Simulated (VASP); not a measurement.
Pt, 1 atom in the cell. Symmetry: Immm, No. 71, orthorhombic system. Conventional cell: a = 2.727 Å, b = 2.810 Å, c = 3.916 Å, α = 90.00°, β = 90.00°, γ = 90.00°. Pt (site symmetry mmm) has 12 Pt at 2.73 to 2.81 Å within 3.6 Å. 

| Item | Value |
| --- | --- |
| Program | VASP 6.6.1 |
| Task | single point |
| Functional | LDA |
| Potentials or basis | VASP PAW LDA potentials, release 64 (Pt) |
| Cutoff | 500 eV |
| k mesh | 20 × 20 × 20 |
| Occupations | gaussian, width 0.15 eV |
| Spin | no spin polarisation |
| Dipole correction | no |
| Further INCAR settings | ALGO = Normal; EDIFF = 1e-06; NBANDS = 11 |

Potentials or basis: VASP PAW LDA potentials, release 64 (Pt).

Command:

```bash
$ cat potpaw_LDA.64/Pt/POTCAR > POTCAR
$ mpirun -np 1 vasp_std > vasp.out
```

Hardware: 1 thread of Intel(R) Xeon(R) Processor (Emerald Rapids), on a shared host.

**Question.** Estimate the wall time of this run.

**Answer.** Run time: 110 s on 1 thread of Intel(R) Xeon(R) Processor (Emerald Rapids), on a shared host, peak memory 0.28 GiB. Counts: scf iterations 11, k points 1166.
